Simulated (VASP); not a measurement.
A run of VASP 6.6.1 is set up as follows.

INCAR

```
  PREC = Accurate
  ENCUT = 600
  EDIFF = 1E-7
  ISMEAR = 0
  SIGMA = 0.1
  LREAL = False
  LASPH = True
  NELM = 80
  ALGO = Normal
  ISIF = 3
  LWAVE = False
  LCHARG = False
  GGA = PE
  IBRION = 2
  NSW = 90
  EDIFFG = -0.04
```

KPOINTS

```
Automatic mesh
0
Gamma
  4 4 4
```

The input POSCAR:

```
BP
1.0
   -3.0564071300      3.0564071300      2.5219117600
    3.0564071300     -3.0564071300      2.5219117600
    3.0564071300      3.0564071300     -2.5219117600
B P
4 4
Direct
    0.5385858800      0.0385858800      0.2035503400
    0.8350355400      0.3350355400      0.7964496600
    0.0385858800      0.8350355400      0.5000000000
    0.3350355400      0.5385858800      0.5000000000
    0.6649644600      0.4614141200      0.5000000000
    0.9614141200      0.1649644600      0.5000000000
    0.1649644600      0.6649644600      0.2035503400
    0.4614141200      0.9614141200      0.7964496600
```

Potentials or basis: VASP PAW PBE potentials, release 64 (B, P).

Launch:

```bash
$ cat potpaw_PBE.64/B/POTCAR potpaw_PBE.64/P/POTCAR > POTCAR
$ mpirun -np 1 vasp_std > vasp.out
```

(1) What does it give for the space group after relaxing (to 0.1 Å)?

(2) Estimate the band gap on the k mesh.

(3) Estimate the relaxed volume.

Answers

(1) I4cm (No. 108).

(2) 1.25 eV (least direct gap 1.60 eV).

(3) 13.21 Å³/atom.

The PBE cell relaxation behind this (8 atoms in its input) took 3.9 min (wall time) on one MPI rank of virtual AMD Turin. The host was shared with other jobs, which can slow a run.
